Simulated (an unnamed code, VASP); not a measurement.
**HfO2: VASP beside the unnamed code**

Contents of POSCAR:

```
HfO2
1.0
    3.0960367947      0.0000000000      0.0000000000
   -1.5480183974      2.6812465153      0.0000000000
    0.0000000000      0.0000000000     29.6840926408
Hf O
1 2
Direct
    0.3333333333      0.6666666667      0.3031926934
    0.6666666667      0.3333333333      0.3420346111
    0.6666666667      0.3333333333      0.2643507758
```

INCAR.step1

```
SYSTEM = HfO2
PREC = Accurate ; ENCUT = 520
ISMEAR = 0 ; SIGMA = 0.01
LREAL = .FALSE. ; LASPH = .TRUE.
NELM = 100 ; LDIPOL = .TRUE.
IDIPOL = 3 ; DIPOL = 0.5 0.5 0.303
NBANDS = 18 ; GGA = PE
ALGO = Normal ; EDIFF = 1E-4
LWAVE = .TRUE. ; LCHARG = .FALSE.
```

Contents of INCAR.step2:

```
SYSTEM = HfO2
PREC = Accurate ; ENCUT = 520
EDIFF = 1E-6 ; ISMEAR = 0
SIGMA = 0.01 ; LREAL = .FALSE.
LASPH = .TRUE. ; NELM = 100
ALGO = Normal ; ISIF = 2
LWAVE = .FALSE. ; LCHARG = .FALSE.
LDIPOL = .TRUE. ; IDIPOL = 3
DIPOL = 0.5 0.5 0.303 ; METAGGA = R2SCAN
LMIXTAU = .TRUE. ; NBANDS = 18
ISTART = 1
```

KPOINTS

```
regular mesh
0
G
  12 12 1
  0 0 0
```

Input for the unnamed code:

```yaml
crystal:
  lattice:
    - [3.0960367947, 0.0, 0.0]
    - [-1.5480183974, 2.6812465153, 0.0]
    - [0.0, 0.0, 29.6840926408]
  atoms:
    - { symbol: Hf, position: [0.3333333333, 0.6666666667, 0.3031926934] }
    - { symbol: O, position: [0.6666666667, 0.3333333333, 0.3420346111] }
    - { symbol: O, position: [0.6666666667, 0.3333333333, 0.2643507758] }
  periodic: [true, true, false]
kpoints:
  mp_grid: { grid: [12, 12, 1] }
  band_path:
    path:
      - [0.0, 0.0, 0.0]
      - [0.5, 0.0, 0.0]
      - [0.3333333333, 0.3333333333, 0.0]
      - [0.15625, 0.15625, 0.0]
      - [0.255208, 0.255208, 0.0]
      - [0.2333333333, 0.2333333333, 0.0]
    npoints: 1
hamiltonian:
  xc: r2scan
scf:
  occupations: { method: fixed }
  n_extra_bands: 4
output:
  forces: true
  stress: true
  eigenvalues: true
```

Alike in both runs: task single point; functional r2SCAN; k mesh 12 × 12 × 1; no spin polarisation.

|  | VASP | unnamed code |
| --- | --- | --- |
| version | VASP 6.6.1 | unnamed code |
| potentials or method | VASP PAW PBE potentials, release 64 (Hf_pv, O) | plane waves, PAW |
| plane-wave cutoff (eV) | 520 | 500 |
| occupations | gaussian, width 0.01 eV | fixed |
| valence electrons in the cell | 22 | 38 |

```tsv
	VASP	unnamed code	unnamed code less VASP
gap on the k mesh at the Fermi level (eV)	2.46	2.50	+0.035
rms of the force components (eV/Å)	0.081	0.001	-0.0804
```

VASP's potentials were made for PBE, not for r2SCAN. Atom by atom the forces differ by 0.080 eV/Å (rms over components). VASP's potentials hold 22 valence electrons a cell and the unnamed code's 38, so a difference there can come from the potentials and not from the codes.

Neither program's run includes spin-orbit coupling.

Cost of the runs:

- unnamed code: 20 s of wall time on 2 threads of an Arm Neoverse V1, started by `dft run input.yaml --threads 2 --pin off --max-ram 2764MiB --backend cpu --events-out ev --progress --plain --runs-dir out`.

Each time is that of a single run on a host shared with other jobs, which can slow it. A time includes anything else that the run computed. The unnamed code was a development build.
